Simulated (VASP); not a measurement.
B: relaxation of cell and atoms with PBE

The system is B.

```
B
1.0
     4.02924    0.00000    0.00000
     0.00000    4.02924    0.00000
     0.00000    0.00000    4.08259
B
8
Direct
  0.74167 0.24746 0.00000
  0.25833 0.75254 0.00000
  0.75254 0.74167 0.50000
  0.24746 0.25833 0.50000
  0.74167 0.75254 0.00000
  0.25833 0.24746 0.00000
  0.75254 0.25833 0.50000
  0.24746 0.74167 0.50000
```

The cell was generated, and may not be a known phase.

```
Program                : VASP 6.6.1
Task                   : relaxation of cell and atoms
Functional             : PBE
Potentials or basis    : VASP PAW PBE potentials, release 64 (B)
Cutoff                 : 500 eV
k mesh                 : 4 × 4 × 4
Occupations            : gaussian, width 0.1 eV
Spin                   : no spin polarisation
Dipole correction      : no
Further INCAR settings : ALGO = Normal; EDIFF = 1e-07; IBRION = 2; EDIFFG = -0.04; NSW = 90; ISIF = 3
```

The relaxed volume is 6.74 Å³/atom, the relaxed cell is a = 3.777 Å, b = 3.777 Å, c = 3.777 Å, α = 90.00°, β = 90.00°, γ = 90.00° and the space group after relaxing (to 0.1 Å) is Pm-3m (No. 221). The energy gained by relaxing is 191.2 meV/atom, the ionic steps are 7 and the pressure after relaxing is 0.2 GPa. The largest force after relaxing is 0.014 eV/Å and the band gap on the k mesh is zero (bands 12 and 13 overlap by 6.87 eV).

Forces in eV/Å, atoms in the order of the input:
```
B    0.001 -0.014  0.000
B   -0.001  0.014  0.000
B    0.014  0.001  0.000
B   -0.014 -0.001  0.000
B    0.001  0.014  0.000
B   -0.001 -0.014  0.000
B    0.014 -0.001  0.000
B   -0.014  0.001  0.000
```

Step by step:
```
step  energy change (eV)  largest force (eV/Å)  pressure (GPa)  volume (Å³)
   1              0.0000                0.1314          -32.61        66.28
   2             -1.3956                0.3566           12.72        51.38
   3             -1.4917                0.3331            0.54        53.89
   4             -1.4914                0.3305           -0.45        54.12
   5             -1.5209                0.1467           -0.42        54.04
   6             -1.5267                0.0284           -0.27        53.99
   7             -1.5296                0.0141            0.21        53.88
```

Final structure:
```yaml
crystal:
  lattice:
    - [3.77713, 0.00000, 0.00000]
    - [0.00000, 3.77713, 0.00000]
    - [0.00000, 0.00000, 3.77672]
  atoms:
    - { symbol: B, position: [0.74996, 0.25032, 0.00000] }
    - { symbol: B, position: [0.25004, 0.74968, 0.00000] }
    - { symbol: B, position: [0.74968, 0.74996, 0.50000] }
    - { symbol: B, position: [0.25032, 0.25004, 0.50000] }
    - { symbol: B, position: [0.74996, 0.74968, 0.00000] }
    - { symbol: B, position: [0.25004, 0.25032, 0.00000] }
    - { symbol: B, position: [0.74968, 0.25004, 0.50000] }
    - { symbol: B, position: [0.25032, 0.74996, 0.50000] }
```

Levels at points of the mesh, in eV from the Fermi level:
| k point | band 10 | band 11 | band 12 | band 13 | band 14 | band 15 |
| --- | --- | --- | --- | --- | --- | --- |
| (0.00, 0.00, 0.00) | -1.59 | -1.59 | -1.59 | -1.59 | 3.74 | 3.75 |
| (0.50, 0.00, 0.00) | -4.34 | 0.45 | 0.45 | 0.47 | 0.47 | 3.54 |
| (0.50, 0.50, 0.00) | -2.71 | -2.71 | -2.69 | 3.28 | 3.29 | 3.29 |
| (0.00, 0.00, 0.50) | -4.35 | 0.46 | 0.46 | 0.46 | 0.46 | 3.56 |
| (0.50, 0.00, 0.50) | -2.72 | -2.70 | -2.70 | 3.28 | 3.29 | 3.30 |
| (0.50, 0.50, 0.50) | 5.27 | 5.29 | 5.29 | 5.30 | 5.30 | 5.31 |

Wall time 82 s on 1 thread of Intel Xeon 8481C, on a shared host, peak memory 0.16 GiB.

Caveat: the k points lie up to 0.42 Å⁻¹ apart in the final cell, too coarse for converged energies and pressures of a metal; the volume moved by over 15 % at a fixed basis, so the end points are rough.
